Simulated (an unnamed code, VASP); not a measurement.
**One calculation of Zr, two programs**

```
Zr
1.0
     3.20775    0.00000    0.00000
    -1.60387    2.77799    0.00000
     0.00000    0.00000   10.42927
Zr
4
Direct
  0.00000 0.00000 0.00000
  0.00000 0.00000 0.50000
  0.33333 0.66667 0.25000
  0.66667 0.33333 0.75000
```

Alike in both runs: task single point; functional BLYP; k mesh 13 × 13 × 4; occupations fermi-dirac, width 0.1 eV; no spin polarisation.

|  | VASP | unnamed code |
| --- | --- | --- |
| version | VASP 6.6.1 | unnamed code |
| potentials or method | VASP PAW PBE potentials, release 64 (Zr_sv) | plane waves (420 eV) with PAW, scalar-relativistic |
| plane-wave cutoff (eV) | 520 | 420 |
| valence electrons in the cell | 48 | 48 |

The unnamed code gave:

```
pressure (GPa)                                                : 3.8
traceless stress, the component that is largest in VASP (GPa) : 0.10
```

Q: What did VASP give for the same quantities?

A: Pressure (GPa): 3.9; traceless stress, the component that is largest in VASP (GPa): 0.13.

VASP's potentials were made for PBE, not for BLYP. With one functional, cell and mesh, what is left measures potentials, basis and numerics.

Time and hardware:

|  | VASP | unnamed code |
| --- | --- | --- |
| wall time | not given | 6.2 s |
| run on | 1 core | 2 threads |
| processor | Intel Xeon 6975P-C (Granite Rapids) | Arm Neoverse V1 |
| launch command | `mpirun -np 1 vasp_std > vasp.out` | `dft run input.yaml --threads 2 --pin off --max-ram 5120MiB --backend cpu --events-out ev --progress --plain --runs-dir out` |

Each run was timed once on a host shared with other jobs, which can slow it. A time includes anything else that the run computed. The unnamed code was a development build. These times show the scale of the cost.
